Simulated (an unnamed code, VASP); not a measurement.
Given: the input of a run of VASP 6.6.1 on Co.

The input INCAR:

```
SYSTEM = Co
PREC = Accurate ; ENCUT = 600
EDIFF = 1E-6 ; ISMEAR = -1
SIGMA = 0.05 ; LREAL = .False.
LASPH = .True. ; NELM = 150
ALGO = Normal ; ISIF = 3
LWAVE = .False. ; LCHARG = .False.
ISPIN = 2 ; MAGMOM = 2 2
LORBIT = 11 ; LMAXMIX = 4
GGA = PS ; IBRION = 2
NSW = 80 ; EDIFFG = -0.02
```

File KPOINTS:

```
Automatic mesh
0
Gamma
  12 12 7
  0 0 0
```

File POSCAR:

```
Co
1.0
    2.4719999032      0.0000000000      0.0000000000
   -1.2359999516      2.1408147143      0.0000000000
    0.0000000000      0.0000000000      4.0211440800
Co
2
Direct
    0.6666666667      0.3333333333      0.7500000000
    0.3333333333      0.6666666667      0.2500000000
```

Potentials or basis: VASP PAW PBE potentials, release 64 (Co).

Command:

```console
$ cat potpaw_PBE.64/Co/POTCAR > POTCAR
$ mpirun -np 1 vasp_std > vasp.out
```

**Question.** Translate it to the unnamed code. Potentials there: all-electron LAPW, scalar-relativistic.

**Answer.** As run (the cutoff follows the program's own potentials):

Contents of input.yaml:

```yaml
crystal:
  lattice:
    - [2.4719999032, 0.0, 0.0]
    - [-1.2359999516, 2.1408147143, 0.0]
    - [0.0, 0.0, 4.02114408]
  atoms:
    - { symbol: Co, position: [0.6666666667, 0.3333333333, 0.75], spin: 2.0 }
    - { symbol: Co, position: [0.3333333333, 0.6666666667, 0.25], spin: 2.0 }
kpoints:
  mp_grid: { grid: [12, 12, 7] }
scf:
  occupations: { method: fermi_dirac, width: 0.05 }
hamiltonian:
  xc: pbesol
  pseudopotentials: { kind: all_electron, lapw: { basis_error: 0.001 } }
magnetization:
  spin_polarized: true
output:
  forces: true
  stress: true
relax:
  f_tol: 0.02
  max_steps: 60
  cell: {}
```

Potentials or basis: all-electron LAPW, scalar-relativistic.

The run is started by

```sh
$ dft run input.yaml --threads 2 --pin off --max-ram 6144MiB --backend cpu --events-out ev --progress --plain --runs-dir out
```

Both were run:

|  | VASP | unnamed code | unnamed code less VASP |
| --- | --- | --- | --- |
| net moment per atom (μB) | 1.55 | 1.57 | +0.015 |
| size of the moment on the site where the two differ most (μB) | 1.56 | 1.62 | +0.064 |
| relaxed volume (Å³/atom) | 10.32 | 10.36 | +0.047 |
| relaxed length of the cell vector where the two differ most in proportion (Å) | 3.958 | 3.964 | +0.0061 |

VASP's potentials were made for PBE, not for PBEsol. Site moments also hang on the region over which each program counts them. The unnamed code ran all-electron here, and VASP with PAW potentials.

Cost of the runs:

|  | VASP | unnamed code |
| --- | --- | --- |
| wall time | not given | 74 s |
| run on | 1 core | 2 threads |
| processor | AMD EPYC 9R45 (Zen 5) | Arm Neoverse V1 |
| launch command | `mpirun -np 1 vasp_std > vasp.out` | `dft run input.yaml --threads 2 --pin off --max-ram 6144MiB --backend cpu --events-out ev --progress --plain --runs-dir out` |

Each time is that of a single run on a shared host, so it is rough. The unnamed code's time covers its whole relaxation, of 5 steps. The unnamed code was a development build.
